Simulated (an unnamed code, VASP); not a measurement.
Ga4P3N: VASP beside the unnamed code

File POSCAR:

```
Ga4P3N
1.0
    6.1089082622     -1.8490871853     -0.0231741858
    6.1089082622      1.8490871853     -0.0231741858
   -1.1345741109      0.0000000000      6.2915929767
N P Ga
1 3 4
Direct
   -0.0010535768     -0.0010535768      0.0016892128
    0.5014910971      0.5014910971      0.4996244415
    0.7462566956      0.7462566956      0.2361302063
    0.2537228044      0.2537228044      0.7663144389
    0.4482820827      0.4482820827      0.8483458097
    0.9429904318      0.9429904318      0.2776974629
    0.1627836459      0.1627836459      0.0570315084
    0.6955268192      0.6955268192      0.5631669196
```

The input INCAR.step1:

```
SYSTEM = Ga4P3N
ALGO = Normal ; EDIFF = 1E-4
ENCUT = 520 ; GGA = PE
ISMEAR = -1 ; LASPH = .TRUE.
LCHARG = .FALSE. ; LREAL = .FALSE.
LWAVE = .TRUE. ; NBANDS = 46
NELM = 100 ; PREC = Accurate
SIGMA = 0.02
```

File INCAR.step2:

```
SYSTEM = Ga4P3N
ALGO = Normal ; EDIFF = 1E-7
ENCUT = 520 ; ISIF = 2
ISMEAR = -1 ; ISTART = 1
LASPH = .TRUE. ; LCHARG = .FALSE.
LMIXTAU = .TRUE. ; LREAL = .FALSE.
LWAVE = .FALSE. ; METAGGA = R2SCAN
NBANDS = 46 ; NELM = 100
PREC = Accurate ; SIGMA = 0.02
```

Contents of KPOINTS:

```
k-points
0
G
  8 8 4
  0 0 0
```

Input for the unnamed code:

```yaml
crystal:
  lattice:
    - [6.1089082622, -1.8490871853, -0.0231741858]
    - [6.1089082622, 1.8490871853, -0.0231741858]
    - [-1.1345741109, 0.0, 6.2915929767]
  atoms:
    - { symbol: "N", position: [-0.0010535768, -0.0010535768, 0.0016892128] }
    - { symbol: P, position: [0.5014910971, 0.5014910971, 0.4996244415] }
    - { symbol: P, position: [0.7462566956, 0.7462566956, 0.2361302063] }
    - { symbol: P, position: [0.2537228044, 0.2537228044, 0.7663144389] }
    - { symbol: Ga, position: [0.4482820827, 0.4482820827, 0.8483458097] }
    - { symbol: Ga, position: [0.9429904318, 0.9429904318, 0.2776974629] }
    - { symbol: Ga, position: [0.1627836459, 0.1627836459, 0.0570315084] }
    - { symbol: Ga, position: [0.6955268192, 0.6955268192, 0.5631669196] }
kpoints:
  mp_grid: { grid: [8, 8, 4] }
  band_path:
    path:
      - [0.0, 0.0, 0.0]
      - [-0.2736821026, 0.2736821026, 0.0]
      - [0.2736821026, 0.7263178974, 0.0]
      - [0.5, 0.5, 0.0]
      - [0.5, 0.5, -0.5]
      - [0.2654810731, 0.7345189269, -0.5]
      - [-0.2654810731, 0.2654810731, -0.5]
      - [0.0, 0.0, -0.5]
      - [0.0, 0.5, -0.5]
      - [0.05, 0.05, 0.0]
    npoints: 1
hamiltonian:
  xc: r2scan
scf:
  occupations: { method: fermi_dirac, width: 0.02 }
  n_extra_bands: 6
output:
  forces: true
  stress: true
  eigenvalues: true
```

Alike in both runs: task single point; functional r2SCAN; k mesh 8 × 8 × 4; occupations fermi-dirac, width 0.02 eV; no spin polarisation.

```csv
,VASP,unnamed code
version,VASP 6.6.1,unnamed code
potentials or method,"VASP PAW PBE potentials, release 64 (N, P, Ga_d)","plane waves, PAW"
plane-wave cutoff (eV),520,500
valence electrons in the cell,72,72
```

|  | VASP | unnamed code | unnamed code less VASP |
| --- | --- | --- | --- |
| pressure (GPa) | 0.1 | 0.0 | -0.08 |
| traceless stress, the component that is largest in VASP (GPa) | -0.09 | -0.06 | +0.026 |
| rms of the force components (eV/Å) | 0.021 | 0.001 | -0.0202 |

VASP's potentials were made for PBE, not for r2SCAN. Atom by atom the forces differ by 0.022 eV/Å (rms over components).

Run times:

- unnamed code: 27 s of wall time on 4 threads of an Arm Neoverse V2, started by `dft run input.yaml --threads 4 --pin off --max-ram 6451MiB --backend cpu --events-out ev --progress --plain --runs-dir out`.

Each run was timed once on a host shared with other jobs, which can slow it. A time includes anything else that the run computed. The unnamed code was a development build.
